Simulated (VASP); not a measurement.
Wanted: the native input for a VASP 6.6.1 run.

```
Task                   : single point
Functional             : PBE
Dispersion             : D3(BJ)
Potentials or basis    : VASP PAW PBE potentials, release 64 (Ga_d, Sb, H)
Cutoff                 : 400 eV
k mesh                 : 6 × 6 × 1
Occupations            : gaussian, width 0.05 eV
Spin                   : no spin polarisation
Dipole correction      : yes
Further INCAR settings : ALGO = Normal; EDIFF = 1e-06; NBANDS = 18; NELMDL = -8
```

The structure of GaSbH2 lies in POSCAR:

```
GaSbH2
1.0
    4.3491655207      0.0000000000      0.0000000000
   -2.1745827604      3.7664878262      0.0000000000
    0.0000000000      0.0000000000     18.7051453226
Ga Sb H
1 1 2
Direct
    0.3333333333      0.6666666667      0.2515428371
    0.6666666667      0.3333333333      0.2138449037
    0.3374496503      0.6687261707      0.3269231656
   -0.3374496503      0.3312738293      0.3269231656
```

These files were run (other wordings do the same):

INCAR

```
SYSTEM = GaSbH2
ALGO     = Normal         ! electronic algorithm
DIPOL    = 0.5 0.5 0.280
EDIFF    = 1E-6           ! SCF threshold, eV
ENCUT    = 400            ! plane-wave cutoff, eV
GGA      = PE             ! functional
GGA_COMPAT= .FALSE.      
IDIPOL   = 3            
ISIF     = 2              ! what is computed and relaxed
ISMEAR   = 0              ! smearing method
IVDW     = 12             ! dispersion correction
LASPH    = .TRUE.         ! aspherical terms in the spheres
LCHARG   = .FALSE.        ! write CHGCAR
LDIPOL   = .TRUE.       
LREAL    = .FALSE.        ! projectors in reciprocal space
LWAVE    = .FALSE.        ! write WAVECAR
NBANDS   = 18             ! bands
NELM     = 120            ! most SCF steps
NELMDL   = -8           
PREC     = Accurate       ! precision mode
SIGMA    = 0.05           ! smearing width, eV
```

KPOINTS

```
k-points
0
G
  6 6 1
  0 0 0
```

Potentials or basis: VASP PAW PBE potentials, release 64 (Ga_d, Sb, H).

Command:

```bash
$ cat potpaw_PBE.64/Ga_d/POTCAR potpaw_PBE.64/Sb/POTCAR potpaw_PBE.64/H/POTCAR > POTCAR
$ mpirun -np 1 vasp_std > vasp.out
```

Results of the run:

| Item | Value |
| --- | --- |
| Largest force | 2.699 eV/Å |
| Band gap on the k mesh | 0.83 eV, direct |
| Dispersion energy per atom | -0.101 eV |

Caveat: spin-orbit coupling is left out, which moves the levels of the heavy elements.

Run time: 65 s on 1 thread of AMD EPYC 7R13 Processor (Zen 3) (shared host), peak memory 0.29 GiB.
